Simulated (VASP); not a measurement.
Input of a VASP 6.6.1 run:

The input INCAR:

```
  ALGO = Normal
  EDIFF = 1E-6
  ENCUT = 600
  GGA_COMPAT = F
  ISIF = 2
  ISMEAR = -1
  ISPIN = 2
  LASPH = T
  LCHARG = F
  LMAXMIX = 4
  LORBIT = 11
  LREAL = F
  LWAVE = F
  MAGMOM = 0.15 1.14
  NBANDS = 17
  NELM = 200
  NUPDOWN = 1.4
  PREC = Accurate
  SIGMA = 0.15
```

File KPOINTS:

```
k-points
0
Gamma
  13 13 13
```

Contents of POSCAR:

```
BeNi
1.0
    2.5870000000      0.0000000000      0.0000000000
    0.0000000000      2.5870000000      0.0000000000
    0.0000000000      0.0000000000      2.5870000000
Be Ni
1 1
Direct
    0.0000000000      0.0000000000      0.0000000000
    0.5000000000      0.5000000000      0.5000000000
```

Potentials or basis: VASP PAW LDA potentials, release 64 (Be, Ni).

Launch:

```sh
$ cat potpaw_LDA.64/Be/POTCAR potpaw_LDA.64/Ni/POTCAR > POTCAR
$ mpirun -np 1 vasp_std > vasp.out
```

**Question.** Estimate the pressure.

**Answer.** 5.6 GPa.

Caveat: the cell stands under pressure; the total moment is fixed, so each spin has its own Fermi level and the state may be an excited one.

Timing: the LDA single point behind this (2 atoms in its input) took 41 s of wall time on one MPI rank of Intel Xeon 8481C. The host was shared with other jobs, which can slow a run.
